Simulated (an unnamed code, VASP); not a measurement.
One calculation of SnO, two programs

INCAR

```
  ALGO = Normal
  DIPOL = 0.5 0.5 0.394
  EDIFF = 1E-6
  ENCUT = 520
  GGA = PE
  GGA_COMPAT = F
  IDIPOL = 3
  ISIF = 2
  ISMEAR = 0
  IVDW = 12
  LASPH = T
  LCHARG = F
  LDIPOL = T
  LREAL = F
  LWAVE = F
  NBANDS = 50
  NELM = 120
  NELMDL = -8
  PREC = Accurate
  SIGMA = 0.05
```

Contents of KPOINTS:

```
k-points
0
Gamma
  7 7 1
```

File POSCAR:

```
SnO
1.0
    3.8201708766      0.0000000000      0.0000000000
    0.0000000000      3.8201708766      0.0000000000
    0.0000000000      0.0000000000     22.2260720666
Sn O
4 4
Direct
    0.5000000000      0.0000000000      0.2024649244
    0.0000000000      0.5000000000      0.3087831270
    0.2500000000      0.7500000000      0.4797535076
    0.7500000000      0.2500000000      0.5860717102
    0.0000000000      0.0000000000      0.2556240257
    0.5000000000      0.5000000000      0.2556240257
    0.7500000000      0.7500000000      0.5329126089
    0.2500000000      0.2500000000      0.5329126089
```

Input for the unnamed code:

```yaml
crystal:
  lattice:
    - [3.8201708766, 0.0, 0.0]
    - [0.0, 3.8201708766, 0.0]
    - [0.0, 0.0, 22.2260720666]
  atoms:
    - { symbol: Sn, position: [0.5, 0.0, 0.2024649244] }
    - { symbol: O, position: [0.0, 0.0, 0.2556240257] }
    - { symbol: O, position: [0.5, 0.5, 0.2556240257] }
    - { symbol: Sn, position: [0.0, 0.5, 0.308783127] }
    - { symbol: Sn, position: [0.25, 0.75, 0.4797535076] }
    - { symbol: O, position: [0.75, 0.75, 0.5329126089] }
    - { symbol: O, position: [0.25, 0.25, 0.5329126089] }
    - { symbol: Sn, position: [0.75, 0.25, 0.5860717102] }
basis:
  ecutwfc: 420
kpoints:
  mp_grid: { grid: [7, 7, 1] }
hamiltonian:
  xc: pbe
  pseudopotentials: { kind: paw, paw: { folder: soft_1 } }
  dispersion: d3bj
scf:
  occupations: { method: gaussian, width: 0.05 }
output:
  forces: true
  eigenvalues: true
efield:
  axis: 3
  dipole_correction: true
  ramp_width: 0.04
```

Alike in both runs: task single point; functional PBE; dispersion D3(BJ); k mesh 7 × 7 × 1; occupations gaussian, width 0.05 eV; no spin polarisation.

|  | VASP | unnamed code |
| --- | --- | --- |
| version | VASP 6.6.1 | unnamed code |
| potentials or method | VASP PAW PBE potentials, release 64 (Sn_d, O) | scalar-relativistic, plane waves, PAW |
| plane-wave cutoff (eV) | 520 | 420 |
| valence electrons in the cell | 80 | 80 |

|  | VASP | unnamed code | unnamed code less VASP |
| --- | --- | --- | --- |
| gap on the k mesh at the Fermi level (eV) | 2.31 | 2.32 | +0.009 |
| least direct gap on the mesh (eV) | 2.48 | 2.52 | +0.043 |
| rms of the force components (eV/Å) | 0.040 | 0.032 | -0.0079 |

Time and hardware:

|  | unnamed code | VASP |
| --- | --- | --- |
| wall time | 55 s | not given |
| run on | 1 thread | 1 core |
| processor | Arm Neoverse N1 | virtual AMD Turin |
| launch command | `dft run input.yaml --threads 1 --pin off --max-ram 3072MiB --backend cpu --events-out ev --progress --plain --runs-dir out` | `mpirun -np 1 vasp_std > vasp.out` |

Each run was timed once on a shared host, so it is rough. A run may also have computed things that aren't shown. The unnamed code was a development build. These times show the scale of the cost.
